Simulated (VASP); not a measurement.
## BaHfO3: single point with LDA

Crystal: BaHfO3.

```
Ba O Hf
1.0
     4.12179    0.00000    0.00000
     0.00000    4.12179    0.00000
     0.00000    0.00000    4.12179
Ba O Hf
1 3 1
Direct
  0.00000 0.00000 0.00000
  0.50000 0.50000 0.00000
  0.00000 0.50000 0.50000
  0.50000 0.00000 0.50000
  0.50000 0.50000 0.50000
```

```json
{
  "Program": "VASP 6.6.1",
  "Task": "single point",
  "Functional": "LDA",
  "Potentials or basis": "VASP PAW LDA potentials, release 64 (Ba_sv, O, Hf_pv)",
  "Cutoff": "600 eV",
  "k mesh": "6 × 6 × 6",
  "Occupations": "gaussian, width 0.02 eV",
  "Spin": "no spin polarisation",
  "Dipole correction": "no",
  "Further INCAR settings": "ALGO = Normal; EDIFF = 1e-06; NBANDS = 27"
}
```

| Quantity | Value |
| --- | --- |
| Pressure | -0.1 GPa |
| Band gap on the k mesh | 3.48 eV (least direct gap 3.64 eV) |

Levels at points of the mesh, in eV from the valence-band top:
| k point | band 17 | band 18 | band 19 | band 20 | band 21 | band 22 |
| --- | --- | --- | --- | --- | --- | --- |
| (0.00, 0.00, 0.00) | -0.17 | -0.17 | -0.17 | 3.48 | 3.48 | 3.48 |
| (0.50, 0.00, 0.00) | -1.81 | -0.47 | -0.47 | 4.07 | 6.48 | 6.48 |
| (0.50, 0.50, 0.00) | -0.92 | -0.92 | -0.08 | 6.38 | 6.38 | 6.80 |
| (0.50, 0.50, 0.50) | 0.00 | 0.00 | 0.00 | 6.12 | 6.12 | 6.12 |

Wall time 33 s on 1 thread of Intel Xeon 8481C (shared host), peak memory 0.2 GiB.

Caveat: spin-orbit coupling is left out, which moves the levels of the heavy elements. A k mesh can miss the band edges.
